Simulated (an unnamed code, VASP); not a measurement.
## Two plane-wave programs on Sb

The input INCAR:

```
SYSTEM = Sb
  PREC = Accurate
  ENCUT = 400
  EDIFF = 1E-6
  ISMEAR = 0
  SIGMA = 0.04
  LREAL = .FALSE.
  LASPH = .TRUE.
  NELM = 120
  ALGO = Normal
  ISIF = 2
  LWAVE = .FALSE.
  LCHARG = .FALSE.
  LDIPOL = .TRUE.
  IDIPOL = 3
  DIPOL = 0.5 0.5 0.296
  GGA = PE
  IVDW = 12
  NBANDS = 22
  GGA_COMPAT = .FALSE.
  NELMDL = -8
```

Contents of KPOINTS:

```
regular mesh
0
G
  12 12 1
  0 0 0
```

Contents of POSCAR:

```
Sb
1.0
    4.0960309279      0.0000000000      0.0000000000
   -2.0480154639      3.5472668382      0.0000000000
    0.0000000000      0.0000000000     26.8700000000
Sb
2
Direct
    0.3333333333      0.6666666667      0.2655209558
    0.6666666667      0.3333333333      0.3265988425
```

Input for the unnamed code:

```yaml
crystal:
  lattice:
    - [4.0960309279, 0.0, 0.0]
    - [-2.0480154639, 3.5472668382, 0.0]
    - [0.0, 0.0, 26.87]
  atoms:
    - { symbol: Sb, position: [0.3333333333, 0.6666666667, 0.2655209558] }
    - { symbol: Sb, position: [0.6666666667, 0.3333333333, 0.3265988425] }
basis:
  ecutwfc: 420
kpoints:
  mp_grid: { grid: [12, 12, 1] }
hamiltonian:
  xc: pbe
  dispersion: d3bj
  pseudopotentials: { kind: paw, paw: { folder: soft_1 } }
scf:
  occupations: { method: gaussian, width: 0.04 }
  n_extra_bands: 6
  max_iter: 160
output:
  forces: true
  eigenvalues: true
  write_density: true
  write_potential: true
  elf: true
  volumetric_format: npy
efield:
  axis: 3
  dipole_correction: true
```

Alike in both runs: task single point; functional PBE; dispersion D3(BJ); k mesh 12 × 12 × 1; occupations gaussian, width 0.04 eV; no spin polarisation.

```csv
,VASP,unnamed code
version,VASP 6.6.1,unnamed code
potentials or method,"VASP PAW PBE potentials, release 64 (Sb_d_GW)","scalar-relativistic, plane waves, PAW"
plane-wave cutoff (eV),400,420
valence electrons in the cell,30,30
```

```tsv
	VASP	unnamed code	unnamed code less VASP
gap on the k mesh at the Fermi level (eV)	1.25	1.25	-0.002
least direct gap on the mesh (eV)	1.63	1.63	+0.002
rms of the force components (eV/Å)	0.004	0.004	+0.0005
```

Atom by atom the forces differ by 0.000 eV/Å (rms over components).

Neither program's run includes spin-orbit coupling.

How long it took:

|  | unnamed code | VASP |
| --- | --- | --- |
| wall time | 8 s | not given |
| run on | 2 threads | 1 core |
| processor | Arm Neoverse V2 | Intel Xeon Platinum 8259CL (Skylake/Cascade Lake) |
| launch command | `dft run input.yaml --threads 2 --pin off --max-ram 5120MiB --backend cpu --events-out ev --progress --plain --runs-dir out` | `mpirun -np 1 vasp_std > vasp.out` |

Each run was timed once on a shared host, so it is rough. A time includes anything else that the run computed. The unnamed code was a development build.
